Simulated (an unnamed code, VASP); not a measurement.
One calculation of BAs, two programs

```
CELL_PARAMETERS angstrom
2.95934 0.00000 0.00000
-1.47967 2.56286 0.00000
0.00000 0.00000 8.13428
ATOMIC_POSITIONS crystal
B 0.33333 0.66667 0.25000
B 0.66667 0.33333 0.75000
As 0.33333 0.66667 0.75000
As 0.66667 0.33333 0.25000
```

Alike in both runs: task relaxation of cell and atoms; functional r2SCAN; k mesh 6 × 6 × 4; occupations gaussian, width 0.1 eV; no spin polarisation.

```csv
,VASP,unnamed code
version,VASP 6.6.1,unnamed code
potentials or method,"VASP PAW PBE potentials, release 64 (B, As)","scalar-relativistic, plane waves, PAW"
plane-wave cutoff (eV),600,500
valence electrons in the cell,16,36
```

The unnamed code gave:

| Item | Value |
| --- | --- |
| gap on the k mesh at the Fermi level, each at its own relaxed structure (eV) | 0.95 |
| relaxed volume (Å³/atom) | 20.78 |
| relaxed length of the cell vector where the two differ most in proportion (Å) | 8.473 |

Q: What did VASP give for the same quantities?

A: gap on the k mesh at the Fermi level, each at its own relaxed structure (eV): 0.94; relaxed volume (Å³/atom): 20.44; relaxed length of the cell vector where the two differ most in proportion (Å): 8.327.

VASP's potentials were made for PBE, not for r2SCAN. VASP's potentials hold 16 valence electrons a cell and the unnamed code's 36, so a difference there can come from the potentials and not from the codes.

Noted on VASP's run: the volume moved by over 15 %.

Cost of the runs:

|  | VASP | unnamed code |
| --- | --- | --- |
| wall time | not given | 66 s |
| run on | 1 core | 1 thread |
| processor | Intel Xeon Platinum 8175M (Skylake/Cascade Lake) | Intel Xeon at 2.5 GHz (Skylake/Cascade Lake) |
| launch command | `mpirun -np 1 vasp_std > vasp.out` | `dft run input.yaml --threads 1 --pin off --max-ram 2560MiB --backend cpu --events-out ev --progress --plain --runs-dir out` |

Each time is that of a single run on a shared host, so it is rough. The unnamed code's time covers its whole relaxation, of 6 steps. The unnamed code was a development build.
